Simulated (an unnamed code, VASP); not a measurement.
CdTe in VASP and in the unnamed code

```
Te Cd
1.0
     4.67919    0.00000    0.00000
     0.00000    4.67919    0.00000
     0.00000    0.00000   26.58040
Te Cd
4 4
Direct
  0.00000 0.50000 0.28264
  0.50000 0.00000 0.40771
  0.00000 0.50000 0.53252
  0.50000 0.00000 0.65883
  0.50000 0.50000 0.34083
  0.00000 0.00000 0.46637
  0.50000 0.50000 0.59174
  0.00000 0.00000 0.71936
```

Alike in both runs: functional PBE; k mesh 8 × 8 × 1; occupations gaussian, width 0.05 eV; no spin polarisation.

The unnamed code relaxed the structure, and its values are those at the end. VASP's run is a single point on that final structure, the one shown.

```csv
,VASP,unnamed code
version,VASP 6.6.1,unnamed code
potentials or method,"VASP PAW PBE potentials, release 64 (Te, Cd)","scalar-relativistic, plane waves, PAW"
plane-wave cutoff (eV),520,420
valence electrons in the cell,72,144
```

VASP gave:

* gap on the k mesh at the Fermi level (eV): none
* rms of the force components (eV/Å): 0.008

Which values does the unnamed code return?

gap on the k mesh at the Fermi level (eV): none; rms of the force components (eV/Å): 0.002.

A gap of «none» marks a metal or a gap that the smearing closes. VASP's potentials hold 72 valence electrons a cell and the unnamed code's 144, so a difference there can come from the potentials and not from the codes. The unnamed code's warnings: xc potential rough in thin density.

Spin-orbit coupling is off throughout.

How long it took:

- unnamed code: 11 min of wall time on 1 thread of an Arm Neoverse V2, started by `dft run input.yaml --threads 1 --pin off --max-ram 2560MiB --backend cpu --events-out ev --progress --plain --runs-dir out`.

Each run was timed once on a shared host, so it is rough. The unnamed code's time covers its whole relaxation, of 5 steps. The unnamed code was a development build. These times show the scale of the cost.
